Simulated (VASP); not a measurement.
# GaAs in VASP: notebook, part 2 of 2

VASP 6.6.1. The steps go on from the part before.

## (3) Single point, PBE+D3(BJ)

This run uses another cell than the first one.

Contents of INCAR:

```
SYSTEM = GaAs
PREC = Accurate
ENCUT = 400
EDIFF = 1E-6
ISMEAR = 0
SIGMA = 0.02
LREAL = .FALSE.
LASPH = .TRUE.
NELM = 120
ALGO = Normal
ISIF = 2
LWAVE = .FALSE.
LCHARG = .FALSE.
LDIPOL = .TRUE.
IDIPOL = 3
DIPOL = 0.5 0.5 0.500
GGA = PE
IVDW = 12
NBANDS = 16
GGA_COMPAT = .FALSE.
NELMDL = -8
```

Contents of KPOINTS:

```
Automatic mesh
0
G
  9 9 1
  0 0 0
```

Contents of POSCAR:

```
GaAs
1.0
    3.8370000000      0.0000000000      0.0000000000
   -1.9185000000      3.3229394743      0.0000000000
    0.0000000000      0.0000000000     28.0000000000
Ga As
1 1
Direct
    0.3333333333      0.6666666667      0.5076607143
    0.6666666667      0.3333333333      0.4923392857
```

Potentials or basis: VASP PAW PBE potentials, release 64 (Ga_d, As).

The run is started by

```sh
> cat potpaw_PBE.64/Ga_d/POTCAR potpaw_PBE.64/As/POTCAR > POTCAR
> mpirun -np 1 vasp_std > vasp.out
```

OUTCAR:

```text
SYSTEM = GaAs
   PREC = Accurate
   ENCUT = 400
   EDIFF = 1E-6
   ISMEAR = 0
   LREAL = .FALSE.
   LASPH = .TRUE.
   NELM = 120
   ISIF = 2
   GGA = PE
   IVDW = 12
   NELMDL = -8
 IVDW          = 12

 ion  position               nearest neighbor table
   1  0.333  0.667  0.508-   2 2.26   2 2.26   2 2.26
   2  0.667  0.333  0.492-   1 2.26   1 2.26   1 2.26

  LATTYP: Found a hexagonal cell.
 ALAT       =     3.8370000000
 C/A-ratio  =     7.2973677352

  Lattice vectors:

 A1 = (   3.8370000000,   0.0000000000,   0.0000000000)
 A2 = (  -1.9185000000,   3.3229394743,   0.0000000000)
 A3 = (   0.0000000000,   0.0000000000,  28.0000000000)

Analysis of symmetry for initial positions (statically):
=====================================================================
 Subroutine PRICEL returns:
 Original cell was already a primitive cell.

 Routine SETGRP: Setting up the symmetry group for a
 hexagonal supercell.

 Subroutine GETGRP returns: Found  6 space group operations
 (whereof  6 operations were pure point group operations)
 out of a pool of 24 trial point group operations.

The static configuration has the point symmetry C_3v.

Analysis of symmetry for dynamics (positions and initial velocities):
=====================================================================
 Subroutine PRICEL returns:
 Original cell was already a primitive cell.

 Routine SETGRP: Setting up the symmetry group for a
 hexagonal supercell.

 Subroutine GETGRP returns: Found  6 space group operations
 (whereof  6 operations were pure point group operations)
 out of a pool of 24 trial point group operations.

The dynamic configuration has the point symmetry C_3v.

 Subroutine INISYM returns: Found  6 space group operations
 (whereof  6 operations are pure point group operations),
 and found     1 'primitive' translations

----------------------------------------------------------------------------------------

                                     Primitive cell

  volume of cell :     357.0033

  direct lattice vectors                    reciprocal lattice vectors
     3.837000000  0.000000000  0.000000000     0.260620276  0.150469187  0.000000000
    -1.918500000  3.322939474  0.000000000     0.000000000  0.300938373  0.000000000
     0.000000000  0.000000000 28.000000000     0.000000000  0.000000000  0.035714286

  length of vectors
     3.837000000  3.837000000 28.000000000     0.300938373  0.300938373  0.035714286

  position of ions in fractional coordinates (direct lattice)
     0.333333333  0.666666667  0.507660714
     0.666666667  0.333333333  0.492339286

  ion indices of the primitive-cell ions
   primitive index   ion index
                 1           1
                 2           2

----------------------------------------------------------------------------------------

 KPOINTS: Automatic mesh

Automatic generation of k-mesh.
 Grid dimensions read from file:
 generate k-points for:    9    9    1

 Generating k-lattice:

  Cartesian coordinates                     Fractional coordinates (reciprocal lattice)
     0.028957808  0.016718799  0.000000000     0.111111111  0.000000000  0.000000000
     0.000000000  0.033437597  0.000000000     0.000000000  0.111111111  0.000000000
     0.000000000  0.000000000  0.035714286     0.000000000  0.000000000  1.000000000

  Length of vectors
[... 23 lines left out ...]
  0.333333  0.333333  0.000000      2.000000
   k-points           NKPTS =     12   k-points in BZ     NKDIM =     12   number of bands    NBANDS=     16
   number of dos      NEDOS =    301   number of ions     NIONS =      2
   total plane-waves  NPLWV = 150528
   dimension x,y,z NGX =    28 NGY =   28 NGZ =  192
   dimension x,y,z NGXF=    56 NGYF=   56 NGZF=  384
   ions per type =               1   1
   NGX,Y,Z   is equivalent  to a cutoff of  12.13, 12.13, 11.40 a.u.
   NGXF,Y,Z  is equivalent  to a cutoff of  24.26, 24.26, 22.80 a.u.
 SYSTEM =  GaAs
   PREC   = accura    normal or accurate (medium, high low for compatibility)
   ISTART =      0    job   : 0-new  1-cont  2-samecut
   ICHARG =      2    charge: 1-file 2-atom 10-const
   ISPIN  =      1    spin polarized calculation?
   LNONCOLLINEAR =      F non collinear calculations
   LSORBIT =      F    spin-orbit coupling
   LASPH  =      T    aspherical Exc in radial PAW
   ENCUT  =  400.0 eV  29.40 Ry    5.42 a.u.   6.26  6.26 45.66*2*pi/ulx,y,z
   NELM   =    120;   NELMIN=  2; NELMDL= -8     # of ELM steps
   EDIFF  = 0.1E-05   stopping-criterion for ELM
   LREAL  =      F    real-space projection
   EDIFFG = 0.1E-04   stopping-criterion for IOM
   NSW    =      0    number of steps for IOM
   IBRION =     -1    ionic relax: 0-MD 1-quasi-New 2-CG
   NFREE  =      0    steps in history (QN), initial steepest desc. (CG)
   ISIF   =      2    stress and relaxation
   ISYM   =      2    0-nonsym 1-usesym 2-fastsym
   POTIM  = 0.5000    time-step for ionic-motion
   TEBEG  =    0.0;   TEEND  =   0.0 temperature during run
   PSTRESS=    0.0 pullay stress
   NELECT =      18.0000    total number of electrons
   NUPDOWN=      -1.0000    fix difference up-down
   EMIN   =  10.00;   EMAX   =-10.00  energy-range for DOS
   EFERMI =   0.00;   METHOD = LEGACY
   ISMEAR =     0;   SIGMA  =   0.02  broadening in eV -4-tet -1-fermi 0-gaus
   EFERMI_NEDOS =   21; number of points for ismear=-14 and -15
   IALGO  =     38    algorithm
   IMIX   =      4    mixing-type and parameters
     AMIX     =   0.40;   BMIX     =  1.00
     AMIX_MAG =   1.60;   BMIX_MAG =  1.00
  volume/ion in A,a.u.               =     178.50      1204.59
  Fermi-wavevector in a.u.,A,eV,Ry     =   0.604795  1.142897  4.976699  0.365777
  Thomas-Fermi vector in A             =   1.658281
   LORBIT       =      0    0 simple, 1 ext, 2 COOP (PROOUT), +10 PAW based schemes
   GGA     = PE    functional components
   LHFCALC =     F    Hartree Fock is set to
   AEXX    =    0.0000 exact exchange contribution
   IVDW    =    12    specifies the selected vdW correction
   LEPSILON=     F    determine dielectric tensor
   LRPA    =     F    only Hartree local field effects (RPA)
 non-spin polarized calculation
 Gauss-broadening in eV      SIGMA  =   0.02
  energy-cutoff  :      400.00
  volume of cell :      357.00
 maximum number of plane-waves:      6523
 NGX is ok and might be reduce to    28
   NGX = 13   NGY = 13   NGZ = 91

 dipolmoment           0.000000      0.000000      0.000002 electrons x Angstroem

 number of electron      18.0000006 magnetization

 dipolmoment           0.000000      0.000000     -0.045224 electrons x Angstroem

 Free energy of the ion-electron system (eV)
  ---------------------------------------------------
  ext. energy  EPLUGINS =         0.00000000
  ---------------------------------------------------
  free energy    TOTEN  =        -7.16636425 eV

  energy without entropy =       -7.16636425  energy(sigma->0) =       -7.16636425

 E-fermi :  -3.9523     XC(G=0):  -1.6321

 val. band max:       -4.0673896484   @ k =   0.3333   0.3333   0.0000
 cond. band min:      -2.1195849681   @ k =   0.0000   0.0000   0.0000
 fundamental gap:      1.9478046804
 Fermi energy:        -3.9523105807

 k-point     1 :       0.0000    0.0000    0.0000
  band No.  band energies     occupation
      1     -18.8167      2.00000
      2     -18.6754      2.00000
      3     -18.6754      2.00000
      4     -18.5760      2.00000
      5     -18.5760      2.00000
      6     -15.9333      2.00000
[... 205 lines left out ...]
      3     -18.6282      2.00000
      4     -18.5911      2.00000
      5     -18.5681      2.00000
      6     -13.7862      2.00000
[... 8 lines left out ...]
     15       4.4451      0.00000
     16       4.6689      0.00000

------------------------ aborting loop because EDIFF is reached ----------------------------------------

 vacuum level on the upper side and lower side of the slab       (xc-potential included)        -0.320         0.308

 Edisp (eV)   -0.29659

 E8    (eV) :    -0.1414

  FORCE on cell =-STRESS in cart. coord.  units (eV):
  Direction    XX          YY          ZZ          XY          YZ          ZX
  --------------------------------------------------------------------------------------
  -------------------------------------------------------------------------------------
  Total       4.65675     4.65675     0.23186    -0.00000     0.00000    -0.00000
  in kB      20.89878    20.89878     1.04054    -0.00000     0.00000    -0.00000
  external pressure =       14.28 kB  Pullay stress =        0.00 kB

 VOLUME and BASIS-vectors are now :
 -----------------------------------------------------------------------------
  energy-cutoff  :      400.00
  volume of cell :      357.00
      direct lattice vectors                 reciprocal lattice vectors
     3.837000000  0.000000000  0.000000000     0.260620276  0.150469187  0.000000000
    -1.918500000  3.322939474  0.000000000     0.000000000  0.300938373  0.000000000
     0.000000000  0.000000000 28.000000000     0.000000000  0.000000000  0.035714286

 POSITION                                       TOTAL-FORCE (eV/Angst)
 -----------------------------------------------------------------------------------
     -0.00000      2.21529     14.21450         0.000000     -0.000000      0.675236
      1.91850      1.10765     13.78550        -0.000000      0.000000     -0.675236
 -----------------------------------------------------------------------------------
    total drift:                                0.000002     -0.000002      0.000515

  FREE ENERGIE OF THE ION-ELECTRON SYSTEM (eV)
  ---------------------------------------------------
  free  energy   TOTEN  =        -7.4629497973 eV

  energy  without entropy=       -7.4629497973  energy(sigma->0) =       -7.46294980

 vacuum level on the upper side and lower side of the slab         0.742         1.386
```

OSZICAR:

```text
N       E                     dE             d eps       ncg     rms          rms(c)
DAV:   1     0.733888688209E+02    0.73389E+02   -0.65428E+03   480   0.670E+02
DAV:   2    -0.638489201374E+00   -0.74027E+02   -0.70952E+02   472   0.158E+02
DAV:   3    -0.729354730982E+01   -0.66551E+01   -0.66224E+01   536   0.492E+01
[... 17 lines left out ...]
DAV:  21    -0.716634429468E+01   -0.26835E-04   -0.17353E-06   416   0.872E-03    0.610E-04
DAV:  22    -0.716635779631E+01   -0.13502E-04   -0.43754E-07   408   0.274E-03    0.570E-04
DAV:  23    -0.716636152987E+01   -0.37336E-05   -0.13365E-07   376   0.153E-03    0.345E-04
DAV:  24    -0.716636356124E+01   -0.20314E-05   -0.37966E-08   384   0.162E-03    0.149E-04
DAV:  25    -0.716636425195E+01   -0.69071E-06   -0.10665E-08   400   0.835E-04
   1 F= -.74629498E+01 E0= -.74629498E+01  d E =-.116516E-17
```

Wall time 1.8 min (1 thread of Intel Xeon (Emerald Rapids), shared host); peak memory 0.39 GiB.

Results:

```yaml
Free_energy: -7.4629 eV
Largest_force: 0.675 eV/Å
Band_gap_on_the_k_mesh: 1.95 eV (least direct gap 2.02 eV)
Dispersion_energy_per_atom: -0.148 eV
```

Forces in eV/Å, atoms in the order of the input:
```
Ga   0.000  0.000  0.675
As   0.000  0.000 -0.675
```

Levels at points of the mesh, in eV from the valence-band top:
| k point | band 6 | band 7 | band 8 | band 9 | band 10 | band 11 | band 12 | band 13 |
| --- | --- | --- | --- | --- | --- | --- | --- | --- |
| (0.00, 0.00, 0.00) | -11.87 | -2.65 | -0.16 | -0.16 | 1.95 | 3.64 | 4.87 | 5.09 |

## (4) Single point, PBE+D3(BJ)

This run uses another cell than the first one.

Contents of INCAR:

```
PREC = Accurate
ENCUT = 400
EDIFF = 1E-6
ISMEAR = 0
SIGMA = 0.02
LREAL = False
LASPH = True
NELM = 120
ALGO = Normal
ISIF = 2
LWAVE = False
LCHARG = True
LDIPOL = True
IDIPOL = 3
DIPOL = 0.5 0.5 0.500
GGA = PE
IVDW = 12
LELF = True
LVHAR = True
LVACPOTAV = True
NBANDS = 16
GGA_COMPAT = False
NELMDL = -8
```

Contents of KPOINTS:

```
regular mesh
0
Gamma
  9 9 1
```

Contents of POSCAR:

```
GaAs
1.0
    4.0310000000      0.0000000000      0.0000000000
   -2.0155000000      3.4909484027      0.0000000000
    0.0000000000      0.0000000000     28.0000000000
Ga As
1 1
Direct
    0.3333333333      0.6666666667      0.5101964286
    0.6666666667      0.3333333333      0.4898035714
```

The run is started by

```sh
> cat potpaw_PBE.64/Ga_d/POTCAR potpaw_PBE.64/As/POTCAR > POTCAR
> mpirun -np 1 vasp_std > vasp.out
```

Wall time 2.9 min (1 thread of Intel Xeon (Emerald Rapids), shared host); peak memory 0.4 GiB.

Results (log left out):

| Item | Value |
| --- | --- |
| Free energy | -7.7284 eV |
| Largest force | 0.048 eV/Å |
| Band gap on the k mesh | 1.14 eV (least direct gap 1.28 eV) |
| Dispersion energy per atom | -0.132 eV |

Forces on the atoms (eV/Å):
```
Ga   0.000  0.000  0.048
As   0.000  0.000 -0.048
```

Levels at points of the mesh, in eV from the valence-band top:
```csv
k point,band 6,band 7,band 8,band 9,band 10,band 11,band 12,band 13
"(0.00, 0.00, 0.00)",-11.14,-2.48,-0.14,-0.14,1.14,3.42,4.87,5.02
```

## (5) Single point, PBE+D3(BJ)

This run uses another cell than the first one.

Contents of INCAR:

```
PREC = Accurate
ENCUT = 400
EDIFF = 1E-6
ISMEAR = 0
SIGMA = 0.02
LREAL = F
LASPH = T
NELM = 120
ALGO = Normal
ISIF = 2
LWAVE = F
LCHARG = T
LDIPOL = T
IDIPOL = 3
DIPOL = 0.5 0.5 0.500
GGA = PE
IVDW = 12
LELF = T
LVHAR = T
LVACPOTAV = T
NBANDS = 16
GGA_COMPAT = F
NELMDL = -8
```

Contents of KPOINTS:

```
Automatic mesh
0
Gamma
  9 9 1
```

Contents of POSCAR:

```
GaAs
1.0
    4.2250000000      0.0000000000      0.0000000000
   -2.1125000000      3.6589573310      0.0000000000
    0.0000000000      0.0000000000     28.0000000000
Ga As
1 1
Direct
    0.3333333333      0.6666666667      0.5076607143
    0.6666666667      0.3333333333      0.4923392857
```

The run is started by

```sh
> cat potpaw_PBE.64/Ga_d/POTCAR potpaw_PBE.64/As/POTCAR > POTCAR
> mpirun -np 1 vasp_std > vasp.out
```

Wall time 2.9 min (1 thread of Intel Xeon 8481C, shared host); peak memory 0.41 GiB.

It converged, with:

| Property | Result |
| --- | --- |
| Free energy | -7.5952 eV |
| Largest force | 0.099 eV/Å |
| Band gap on the k mesh | zero (bands 9 and 10 overlap by 0.06 eV) |
| Dispersion energy per atom | -0.119 eV |

Forces in eV/Å, atoms in the order of the input:
```
Ga   0.000  0.000  0.099
As   0.000  0.000 -0.099
```

Levels at points of the mesh, in eV from the Fermi level:
```tsv
k point	band 7	band 8	band 9	band 10	band 11	band 12
(0.00, 0.00, 0.00)	-2.23	-0.59	-0.59	-0.06	3.66	4.47
```

## (6) Overview

```tsv
cell	gap on the mesh (eV)	largest force (eV/Å)
a = 4.161, b = 4.161, c = 28.000 Å, angles 90.0, 90.0, 120.0°, 2 atoms, atomic positions A	0.57	0.09
a = 3.837, b = 3.837, c = 28.000 Å, angles 90.0, 90.0, 120.0°, 2 atoms, atomic positions B	1.95	0.68
a = 4.031, b = 4.031, c = 28.000 Å, angles 90.0, 90.0, 120.0°, 2 atoms, atomic positions A	1.14	0.05
a = 4.225, b = 4.225, c = 28.000 Å, angles 90.0, 90.0, 120.0°, 2 atoms, atomic positions B	none	0.10
```

Alike in all rows: task single point; level PBE+D3(BJ); potentials or basis VASP PAW PBE potentials, release 64 (Ga_d, As); no spin polarisation; k mesh 9 × 9 × 1; cutoff (eV) 400; smearing gaussian 0.02 eV.

Caveats: semilocal functionals underestimate gaps, and a narrow one can read as zero (at least some runs).

Absolute energies hang on the potentials; compare differences alone.

The gap in the log of VASP goes by the Fermi energy; the results here count the filled bands.